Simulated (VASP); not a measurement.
# ZrS2 (C2/m) in VASP: settings compared

The runs below take ZrS2 through single point, with revPBE+D3(BJ), PBEsol, PBE.

Everything below comes from runs of VASP 6.6.1. Logs are shortened: lines on timing, memory, paths and dates and some standing lists are left out, and cuts for length are marked.

## 1. The cell of the first run

Symmetry: C2/m, No. 12, monoclinic system. Conventional cell: a = 6.204 Å, b = 3.624 Å, c = 5.570 Å, α = 90.00°, β = 90.14°, γ = 90.00°. Within 3.4 Å of Zr (site symmetry 2/m) lie 6 S at 2.54 to 2.55 Å. S (site symmetry m) has 3 Zr at 2.54 to 2.55 Å and 3 S at 3.35 Å within 3.4 Å.

## 2. Single point, revPBE+D3(BJ)

File INCAR:

```
ALGO = Normal
EDIFF = 1E-6
ENCUT = 500
GGA = RE
GGA_COMPAT = False
ISIF = 2
ISMEAR = 0
ISYM = 0
IVDW = 12
LASPH = True
LCHARG = False
LREAL = False
LWAVE = False
NBANDS = 19
NELM = 120
PREC = Accurate
SIGMA = 0.01
```

File KPOINTS:

```
Automatic mesh
0
Gamma
  4 4 2
  0.5 0.5 0.5
```

File POSCAR:

```
ZrS2
1.0
    3.5923853461      0.0183626587      0.0038185422
   -1.7802901393      3.1202783021     -0.0038185422
    0.0062491782     -0.0036079647      5.5696150648
Zr S
1 2
Direct
    0.0000000000      0.0000000000      0.0000000000
    0.6666372379      0.3333627621      0.7356891955
    0.3333627621      0.6666372379      0.2643108045
```

Potentials or basis: VASP PAW PBE potentials, release 64 (Zr_sv, S).

Run with:

```sh
cat potpaw_PBE.64/Zr_sv/POTCAR potpaw_PBE.64/S/POTCAR > POTCAR
mpirun -np 1 vasp_std > vasp.out
```

OUTCAR:

```text
EDIFF = 1E-6
   ENCUT = 500
   GGA = RE
   ISIF = 2
   ISMEAR = 0
   ISYM = 0
   IVDW = 12
   LASPH = True
   LREAL = False
   NELM = 120
   PREC = Accurate
 IVDW          = 12

 ion  position               nearest neighbor table
   1  0.000  0.000  0.000-   2 2.54   3 2.54   2 2.55   3 2.55   2 2.55   3 2.55
   2  0.667  0.333  0.736-   1 2.54   1 2.55   1 2.55
   3  0.333  0.667  0.264-   1 2.54   1 2.55   1 2.55

IMPORTANT INFORMATION: All symmetrisations will be switched off!
NOSYMM: (Re-)initialisation of all symmetry stuff for point group C_1.

----------------------------------------------------------------------------------------

                                     Primitive cell

  volume of cell :      62.6131

  direct lattice vectors                    reciprocal lattice vectors
     3.592385346  0.018362659  0.003818542     0.277557323  0.158361441 -0.000208837
    -1.780290139  3.120278302 -0.003818542    -0.001633630  0.319552413  0.000208837
     0.006249178 -0.003607965  5.569615065    -0.000191414  0.000110513  0.179545908

  length of vectors
     3.592434306  3.592434306  5.569619739     0.319556657  0.319556657  0.179546044

  position of ions in fractional coordinates (direct lattice)
     0.000000000  0.000000000  0.000000000
     0.666637238  0.333362762  0.735689196
     0.333362762  0.666637238  0.264310804

  ion indices of the primitive-cell ions
   primitive index   ion index
                 1           1
                 2           2
                 3           3

----------------------------------------------------------------------------------------

 KPOINTS: Automatic mesh

Automatic generation of k-mesh.
 Grid dimensions read from file:
 generate k-points for:    4    4    2

 Generating k-lattice:

  Cartesian coordinates                     Fractional coordinates (reciprocal lattice)
     0.069389331  0.039590360 -0.000052209     0.250000000  0.000000000  0.000000000
    -0.000408408  0.079888103  0.000052209    -0.000000000  0.250000000  0.000000000
    -0.000095707  0.000055256  0.089772954     0.000000000 -0.000000000  0.500000000

  Length of vectors
     0.079889164  0.079889164  0.089773022

  Shift w.r.t. Gamma in fractional coordinates (k-lattice)
     0.500000000  0.500000000  0.500000000

 Subroutine IBZKPT returns following result:
 ===========================================

 Found     16 irreducible k-points:

 Following reciprocal coordinates:
            Coordinates               Weight
  0.125000  0.125000  0.250000      2.000000
  0.125000  0.125000 -0.250000      2.000000
  0.375000  0.125000  0.250000      2.000000
  0.125000  0.375000 -0.250000      2.000000
 -0.375000  0.125000  0.250000      2.000000
  0.125000 -0.375000 -0.250000      2.000000
[... 8 lines left out ...]
  0.375000 -0.375000  0.250000      2.000000
  0.125000 -0.125000  0.250000      2.000000
   k-points           NKPTS =     16   k-points in BZ     NKDIM =     16   number of bands    NBANDS=     19
   number of dos      NEDOS =    301   number of ions     NIONS =      3
   total plane-waves  NPLWV =  32928
   dimension x,y,z NGX =    28 NGY =   28 NGZ =   42
   dimension x,y,z NGXF=    56 NGYF=   56 NGZF=   84
   ions per type =               1   2
   NGX,Y,Z   is equivalent  to a cutoff of  12.96, 12.96, 12.54 a.u.
   NGXF,Y,Z  is equivalent  to a cutoff of  25.91, 25.91, 25.07 a.u.
 SYSTEM =  unknown system
   PREC   = accura    normal or accurate (medium, high low for compatibility)
   ISTART =      0    job   : 0-new  1-cont  2-samecut
   ICHARG =      2    charge: 1-file 2-atom 10-const
   ISPIN  =      1    spin polarized calculation?
   LNONCOLLINEAR =      F non collinear calculations
   LSORBIT =      F    spin-orbit coupling
   LASPH  =      T    aspherical Exc in radial PAW
   ENCUT  =  500.0 eV  36.75 Ry    6.06 a.u.   6.55  6.55 10.15*2*pi/ulx,y,z
   NELM   =    120;   NELMIN=  2; NELMDL= -5     # of ELM steps
   EDIFF  = 0.1E-05   stopping-criterion for ELM
   LREAL  =      F    real-space projection
   EDIFFG = 0.1E-04   stopping-criterion for IOM
   NSW    =      0    number of steps for IOM
   IBRION =     -1    ionic relax: 0-MD 1-quasi-New 2-CG
   NFREE  =      0    steps in history (QN), initial steepest desc. (CG)
   ISIF   =      2    stress and relaxation
   ISYM   =      0    0-nonsym 1-usesym 2-fastsym
   POTIM  = 0.5000    time-step for ionic-motion
   TEBEG  =    0.0;   TEEND  =   0.0 temperature during run
   PSTRESS=    0.0 pullay stress
   NELECT =      24.0000    total number of electrons
   NUPDOWN=      -1.0000    fix difference up-down
   EMIN   =  10.00;   EMAX   =-10.00  energy-range for DOS
   EFERMI =   0.00;   METHOD = LEGACY
   ISMEAR =     0;   SIGMA  =   0.01  broadening in eV -4-tet -1-fermi 0-gaus
   EFERMI_NEDOS =   21; number of points for ismear=-14 and -15
   IALGO  =     38    algorithm
   IMIX   =      4    mixing-type and parameters
     AMIX     =   0.40;   BMIX     =  1.00
     AMIX_MAG =   1.60;   BMIX_MAG =  1.00
  volume/ion in A,a.u.               =      20.87       140.84
  Fermi-wavevector in a.u.,A,eV,Ry     =   1.189205  2.247272 19.241478  1.414209
  Thomas-Fermi vector in A             =   2.325318
   LORBIT       =      0    0 simple, 1 ext, 2 COOP (PROOUT), +10 PAW based schemes
   GGA     = RE    functional components
   LHFCALC =     F    Hartree Fock is set to
   AEXX    =    0.0000 exact exchange contribution
   IVDW    =    12    specifies the selected vdW correction
   LEPSILON=     F    determine dielectric tensor
   LRPA    =     F    only Hartree local field effects (RPA)
 non-spin polarized calculation
 Gauss-broadening in eV      SIGMA  =   0.01
  energy-cutoff  :      500.00
  volume of cell :       62.61
 maximum number of plane-waves:      1595
 NGX is ok and might be reduce to    28
   NGX = 13   NGY = 13   NGZ = 21

 number of electron      24.0000001 magnetization

 Free energy of the ion-electron system (eV)
  ---------------------------------------------------
  ext. energy  EPLUGINS =         0.00000000
  ---------------------------------------------------
  free energy    TOTEN  =       -20.35704817 eV

  energy without entropy =      -20.35704817  energy(sigma->0) =      -20.35704817

 E-fermi :   5.3527     XC(G=0):  -9.9630

 val. band max:        5.2389100892   @ k =   0.1250  -0.1250   0.2500
 cond. band min:       6.6776255385   @ k =   0.3750  -0.3750   0.2500
 fundamental gap:      1.4387154493
 Fermi energy:         5.3527296787

 k-point     1 :       0.1250    0.1250    0.2500
  band No.  band energies     occupation
      1     -43.1982      2.00000
      2     -21.2675      2.00000
      3     -21.2324      2.00000
      4     -21.1533      2.00000
      5      -6.7072      2.00000
      6      -5.8682      2.00000
[... 11 lines left out ...]
     18      13.7394      0.00000
     19      14.1160      0.00000

 k-point     2 :       0.1250    0.1250   -0.2500
  band No.  band energies     occupation
      1     -43.1982      2.00000
      2     -21.2675      2.00000
      3     -21.2324      2.00000
      4     -21.1533      2.00000
      5      -6.7072      2.00000
      6      -5.8682      2.00000
[... 11 lines left out ...]
     18      13.7394      0.00000
     19      14.1160      0.00000

 k-point     3 :       0.3750    0.1250    0.2500
  band No.  band energies     occupation
      1     -43.1837      2.00000
      2     -21.3994      2.00000
      3     -21.2280      2.00000
      4     -21.2088      2.00000
      5      -6.0769      2.00000
      6      -5.7783      2.00000
[... 11 lines left out ...]
     18      12.8114      0.00000
     19      14.1991      0.00000

 k-point     4 :       0.1250    0.3750   -0.2500
  band No.  band energies     occupation
      1     -43.1837      2.00000
      2     -21.3994      2.00000
      3     -21.2280      2.00000
      4     -21.2088      2.00000
      5      -6.0769      2.00000
      6      -5.7783      2.00000
[... 11 lines left out ...]
     18      12.8114      0.00000
     19      14.1991      0.00000

 k-point     5 :      -0.3750    0.1250    0.2500
  band No.  band energies     occupation
      1     -43.1893      2.00000
      2     -21.3395      2.00000
      3     -21.2442      2.00000
      4     -21.1807      2.00000
      5      -6.3750      2.00000
      6      -5.7624      2.00000
[... 11 lines left out ...]
     18      13.4035      0.00000
     19      13.6409      0.00000

 k-point     6 :       0.1250   -0.3750   -0.2500
  band No.  band energies     occupation
      1     -43.1893      2.00000
      2     -21.3395      2.00000
      3     -21.2442      2.00000
      4     -21.1807      2.00000
      5      -6.3750      2.00000
      6      -5.7624      2.00000
[... 11 lines left out ...]
     18      13.4035      0.00000
     19      13.6409      0.00000

 k-point     7 :      -0.1250    0.1250    0.2500
  band No.  band energies     occupation
      1     -43.2038      2.00000
      2     -21.2855      2.00000
      3     -21.1660      2.00000
      4     -21.1269      2.00000
      5      -6.9736      2.00000
      6      -5.8620      2.00000
[... 11 lines left out ...]
     18      12.7705      0.00000
     19      13.3573      0.00000

 k-point     8 :       0.1250    0.3750    0.2500
  band No.  band energies     occupation
      1     -43.1837      2.00000
      2     -21.3994      2.00000
      3     -21.2279      2.00000
      4     -21.2088      2.00000
      5      -6.2038      2.00000
      6      -5.6210      2.00000
[... 11 lines left out ...]
     18      12.8034      0.00000
     19      13.6886      0.00000

 k-point     9 :       0.3750    0.1250   -0.2500
  band No.  band energies     occupation
      1     -43.1837      2.00000
      2     -21.3994      2.00000
      3     -21.2279      2.00000
      4     -21.2088      2.00000
      5      -6.2038      2.00000
      6      -5.6210      2.00000
[... 11 lines left out ...]
     18      12.8034      0.00000
     19      13.6886      0.00000

 k-point    10 :       0.3750    0.3750    0.2500
  band No.  band energies     occupation
      1     -43.1804      2.00000
      2     -21.3796      2.00000
      3     -21.2817      2.00000
      4     -21.2138      2.00000
      5      -5.9535      2.00000
      6      -5.7357      2.00000
[... 11 lines left out ...]
     18      13.6563      0.00000
     19      14.6163      0.00000

 k-point    11 :       0.3750    0.3750   -0.2500
  band No.  band energies     occupation
      1     -43.1804      2.00000
      2     -21.3796      2.00000
      3     -21.2817      2.00000
      4     -21.2138      2.00000
      5      -5.9535      2.00000
      6      -5.7357      2.00000
[... 11 lines left out ...]
     18      13.6563      0.00000
     19      14.6163      0.00000

 k-point    12 :      -0.3750    0.3750    0.2500
  band No.  band energies     occupation
      1     -43.1860      2.00000
      2     -21.3941      2.00000
      3     -21.2294      2.00000
      4     -21.1775      2.00000
      5      -6.0708      2.00000
      6      -5.9601      2.00000
[... 11 lines left out ...]
     18      12.5750      0.00000
     19      14.3116      0.00000

 k-point    13 :       0.1250   -0.3750    0.2500
  band No.  band energies     occupation
      1     -43.1893      2.00000
      2     -21.3395      2.00000
      3     -21.2442      2.00000
      4     -21.1807      2.00000
      5      -6.2212      2.00000
      6      -5.9516      2.00000
[... 11 lines left out ...]
     18      13.7294      0.00000
     19      14.9109      0.00000

 k-point    14 :      -0.3750    0.1250   -0.2500
  band No.  band energies     occupation
      1     -43.1893      2.00000
      2     -21.3395      2.00000
      3     -21.2442      2.00000
      4     -21.1807      2.00000
      5      -6.2212      2.00000
      6      -5.9516      2.00000
[... 11 lines left out ...]
     18      13.7294      0.00000
     19      14.9129      0.00000

 k-point    15 :       0.3750   -0.3750    0.2500
  band No.  band energies     occupation
      1     -43.1860      2.00000
      2     -21.3941      2.00000
      3     -21.2295      2.00000
      4     -21.1775      2.00000
      5      -6.3553      2.00000
      6      -5.6103      2.00000
[... 11 lines left out ...]
     18      12.2756      0.00000
     19      13.0036      0.00000

 k-point    16 :       0.1250   -0.1250    0.2500
  band No.  band energies     occupation
      1     -43.2038      2.00000
      2     -21.2854      2.00000
      3     -21.1661      2.00000
      4     -21.1269      2.00000
      5      -6.9831      2.00000
      6      -5.8455      2.00000
[... 11 lines left out ...]
     18      12.5152      0.00000
     19      13.5786      0.00000

------------------------ aborting loop because EDIFF is reached ----------------------------------------

 Edisp (eV)   -2.20224

 E8    (eV) :    -1.5207

  FORCE on cell =-STRESS in cart. coord.  units (eV):
  Direction    XX          YY          ZZ          XY          YZ          ZX
  --------------------------------------------------------------------------------------
  -------------------------------------------------------------------------------------
  Total      -0.03189    -0.02916    -0.00939     0.00234     0.00016    -0.00026
  in kB      -0.81597    -0.74617    -0.24033     0.05985     0.00404    -0.00655
  external pressure =       -0.60 kB  Pullay stress =        0.00 kB

 VOLUME and BASIS-vectors are now :
 -----------------------------------------------------------------------------
  energy-cutoff  :      500.00
  volume of cell :       62.61
      direct lattice vectors                 reciprocal lattice vectors
     3.592385346  0.018362659  0.003818542     0.277557323  0.158361441 -0.000208837
    -1.780290139  3.120278302 -0.003818542    -0.001633630  0.319552413  0.000208837
     0.006249178 -0.003607965  5.569615065    -0.000191414  0.000110513  0.179545908

 POSITION                                       TOTAL-FORCE (eV/Angst)
 -----------------------------------------------------------------------------------
      0.00000      0.00000      0.00000         0.000000      0.000001      0.000007
      1.80593      1.04977      4.09878         0.000528     -0.000305     -0.004258
      0.01241      2.08526      1.47084        -0.000529      0.000305      0.004250
 -----------------------------------------------------------------------------------
    total drift:                                0.000003      0.000003     -0.000009

  FREE ENERGIE OF THE ION-ELECTRON SYSTEM (eV)
  ---------------------------------------------------
  free  energy   TOTEN  =       -22.5592839423 eV

  energy  without entropy=      -22.5592839423  energy(sigma->0) =      -22.55928394
```

Run time: 33 s. Hardware: 1 thread of Intel Xeon 8259CL, shared host; peak memory 0.19 GiB.

Results:

| Property | Result |
| --- | --- |
| Free energy | -22.5593 eV |
| Pressure | -0.1 GPa |
| Largest force | 0.004 eV/Å |
| Band gap on the k mesh | 1.44 eV (least direct gap 1.66 eV) |
| Dispersion energy per atom | -0.734 eV |

Forces in eV/Å, atoms in the order of the input:
```
Zr   0.000  0.000  0.000
S    0.001  0.000 -0.004
S   -0.001  0.000  0.004
```

Levels at points of the mesh, in eV from the valence-band top:
| k point | band 8 | band 9 | band 10 | band 11 | band 12 | band 13 | band 14 | band 15 | band 16 | band 17 |
| --- | --- | --- | --- | --- | --- | --- | --- | --- | --- | --- |
| (0.12, 0.12, 0.25) | -2.48 | -2.28 | -1.53 | -0.75 | -0.07 | 2.38 | 2.57 | 3.69 | 5.10 | 5.39 |

Caveat: the k points lie up to 0.56 Å⁻¹ apart; the PAW data sets were made with another functional, which shifts forces and pressure a little; a shifted mesh leaves out Γ, where band edges can lie.

## 3. Single point, PBEsol

This run uses another cell than the first one, of 22.18 Å³/atom.

File INCAR:

```
SYSTEM = ZrS2
  PREC = Accurate
  ENCUT = 500
  EDIFF = 1E-6
  ISMEAR = 0
  SIGMA = 0.01
  LREAL = .FALSE.
  LASPH = .TRUE.
  NELM = 120
  ALGO = Normal
  ISIF = 2
  LWAVE = .FALSE.
  LCHARG = .FALSE.
  GGA = PS
  NBANDS = 19
  ISYM = 0
  GGA_COMPAT = .FALSE.
```

KPOINTS is that of step 2.

File POSCAR:

```
ZrS2
1.0
    3.6091849587      0.0188177418      0.0036115433
   -1.7882958320      3.1350547349     -0.0036115433
    0.0059104173     -0.0034123810      5.8642500052
Zr S
1 2
Direct
    0.0000000000      0.0000000000      0.0000000000
    0.6666113828      0.3333886172      0.7514120619
    0.3333886172      0.6666113828      0.2485879381
```

Potentials or basis: VASP PAW PBE potentials, release 64 (Zr_sv, S).

Run with:

```sh
cat potpaw_PBE.64/Zr_sv/POTCAR potpaw_PBE.64/S/POTCAR > POTCAR
mpirun -np 1 vasp_std > vasp.out
```

Run time: 40 s. Hardware: 1 thread of Intel Xeon 8259CL, shared host; peak memory 0.18 GiB.

Results (log left out):

* Free energy: -22.5921 eV
* Pressure: 0.1 GPa
* Largest force: 0.017 eV/Å
* Band gap on the k mesh: 1.47 eV (least direct gap 1.74 eV)

Forces in eV/Å, atoms in the order of the input:
```
Zr   0.000  0.000  0.000
S    0.000  0.000 -0.017
S    0.000  0.000  0.017
```

Levels at points of the mesh, in eV from the valence-band top:
| k point | band 9 | band 10 | band 11 | band 12 | band 13 | band 14 | band 15 | band 16 |
| --- | --- | --- | --- | --- | --- | --- | --- | --- |
| (0.12, 0.12, 0.25) | -2.20 | -1.42 | -0.71 | -0.01 | 2.40 | 2.60 | 3.71 | 5.17 |

Caveat: the PAW data sets were made with another functional, which shifts forces and pressure a little; a shifted mesh leaves out Γ, where band edges can lie; this functional lacks dispersion, which binds the layers, so the pressure and a relaxed spacing across them are unreliable.

## 4. Single point, PBE

This run uses another cell than the first one, of 25.80 Å³/atom.

File INCAR:

```
SYSTEM = ZrS2
  ALGO = Normal
  EDIFF = 1E-6
  ENCUT = 500
  GGA = PE
  GGA_COMPAT = .FALSE.
  ISIF = 2
  ISMEAR = 0
  ISYM = 0
  LASPH = .TRUE.
  LCHARG = .FALSE.
  LREAL = .FALSE.
  LWAVE = .FALSE.
  NBANDS = 19
  NELM = 120
  PREC = Accurate
  SIGMA = 0.01
```

KPOINTS is that of step 3.

File POSCAR:

```
ZrS2
1.0
    3.6700969753      0.0170094982      0.0049863129
   -1.8203178251      3.1869019669     -0.0049863129
    0.0081602760     -0.0047113375      6.5996600844
Zr S
1 2
Direct
    0.0000000000      0.0000000000      0.0000000000
    0.6669802903      0.3330197097      0.7800936759
    0.3330197097      0.6669802903      0.2199063241
```

Run with:

```sh
cat potpaw_PBE.64/Zr_sv/POTCAR potpaw_PBE.64/S/POTCAR > POTCAR
mpirun -np 1 vasp_std > vasp.out
```

Run time: 42 s. Hardware: 1 thread of Intel Xeon 8259CL, shared host; peak memory 0.18 GiB.

The run converged. Its results:

| Quantity | Value |
| --- | --- |
| Free energy | -21.4661 eV |
| Pressure | 0.0 GPa |
| Largest force | 0.009 eV/Å |
| Band gap on the k mesh | 1.61 eV (least direct gap 2.04 eV) |

Forces on the atoms (eV/Å):
```
Zr   0.000  0.000  0.000
S    0.000  0.000 -0.009
S    0.000  0.000  0.009
```

Stress tensor (GPa, compression positive):
```
-0.03  0.00  0.00
 0.00 -0.03  0.00
 0.00  0.00  0.05
```

Levels at points of the mesh, in eV from the valence-band top:
| k point | band 9 | band 10 | band 11 | band 12 | band 13 | band 14 | band 15 | band 16 |
| --- | --- | --- | --- | --- | --- | --- | --- | --- |
| (0.12, 0.12, 0.25) | -2.13 | -1.31 | -0.68 | 0.00 | 2.43 | 2.58 | 3.62 | 5.02 |

Caveat: a shifted mesh leaves out Γ, where band edges can lie; this functional lacks dispersion, which binds the layers, so the pressure and a relaxed spacing across them are unreliable. A k mesh can miss the band edges.

## 5. The runs side by side

| level | cell | gap on the mesh (eV) | pressure (GPa) | largest force (eV/Å) |
| --- | --- | --- | --- | --- |
| revPBE+D3(BJ) | a = 3.592, b = 3.592, c = 5.570 Å, angles 90.1, 89.9, 119.4°, 3 atoms, atomic positions A | 1.44 | -0.1 | - |
| PBEsol | a = 3.609, b = 3.609, c = 5.864 Å, angles 90.1, 89.9, 119.4°, 3 atoms, atomic positions B | 1.47 | 0.1 | 0.02 |
| PBE | a = 3.670, b = 3.670, c = 6.600 Å, angles 90.1, 89.9, 119.5°, 3 atoms, atomic positions C | 1.61 | 0.0 | 0.01 |

Alike in all rows: task single point; potentials or basis VASP PAW PBE potentials, release 64 (Zr_sv, S); no spin polarisation; k mesh 4 × 4 × 2, shifted; cutoff (eV) 500; smearing gaussian 0.01 eV.

Caveats: some runs use coarse meshes; a shifted mesh leaves out Γ, where band edges can lie; the PAW data sets were made with another functional, which shifts forces and pressure a little (at least some runs); this functional lacks dispersion, which binds the layers, so the pressure and a relaxed spacing across them are unreliable (at least some runs).

Total energies depend on the potentials used, so only differences within one code and one set of settings carry meaning.
